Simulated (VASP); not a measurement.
Crystal: AgI.

```
CELL_PARAMETERS angstrom
0.00000 3.21478 3.21478
3.21478 0.00000 3.21478
3.21478 3.21478 0.00000
ATOMIC_POSITIONS crystal
I 0.75000 0.75000 0.75000
Ag 0.00000 0.00000 0.00000
```

Base run:

* Program: VASP 6.6.1
* Functional: LDA
* Potentials or basis: VASP PAW LDA potentials, release 64 (I, Ag)
* Cutoff: 500 eV
* k mesh: 7 × 7 × 7
* Occupations: fermi-dirac, width 0.05 eV
* Spin: no spin polarisation

Its results: band gap on the k mesh 1.09 eV, direct; pressure -1.4 GPa.

Problem. The run is repeated on the same cell with these changes: functional from LDA to PBE; potentials or basis from VASP PAW LDA potentials, release 64 (I, Ag) to VASP PAW PBE potentials, release 64 (I, Ag). What comes out?

Solution. Band gap on the k mesh 1.34 eV, direct; pressure 3.0 GPa.

Caveats: spin-orbit coupling is left out, which moves the levels of the heavy elements.

Time and hardware: of two timed runs behind this (inputs of 2 atoms), the shorter took 21 s of wall time and the longer 33 s, on one MPI rank of Intel Xeon 8259CL or Intel Xeon Platinum 8375C (Ice Lake). The hosts were shared, so the times are rough.
